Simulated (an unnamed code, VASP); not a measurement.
## Au in VASP and in the unnamed code

```
CELL_PARAMETERS angstrom
1.41131 -2.55593 0.00000
1.41131 2.55593 0.00000
0.00000 0.00000 4.89317
ATOMIC_POSITIONS crystal
Au 0.66533 0.33467 0.25000
Au 0.33467 0.66533 0.75000
```

Alike in both runs: task single point; functional r2SCAN; k mesh 16 × 16 × 10; occupations gaussian, width 0.1 eV; no spin polarisation.

|  | VASP | unnamed code |
| --- | --- | --- |
| version | VASP 6.6.1 | unnamed code |
| potentials or method | VASP PAW PBE potentials, release 64 (Au) | scalar-relativistic, plane waves, PAW |
| plane-wave cutoff (eV) | 520 | 500 |
| valence electrons in the cell | 22 | 38 |

|  | VASP | unnamed code | unnamed code less VASP |
| --- | --- | --- | --- |
| gap on the k mesh at the Fermi level (eV) | none | none | - |
| pressure (GPa) | -0.1 | -0.4 | -0.25 |
| traceless stress, the component that is largest in VASP (GPa) | 0.94 | 0.87 | -0.066 |
| rms of the force components (eV/Å) | 0.006 | 0.006 | -0.0004 |

VASP's potentials were made for PBE, not for r2SCAN. Atom by atom the forces differ by 0.000 eV/Å (rms over components). A gap of «none» marks a metal or a gap that the smearing closes. VASP's potentials hold 22 valence electrons a cell and the unnamed code's 38, so a difference there can come from the potentials and not from the codes.

Neither program's run includes spin-orbit coupling.
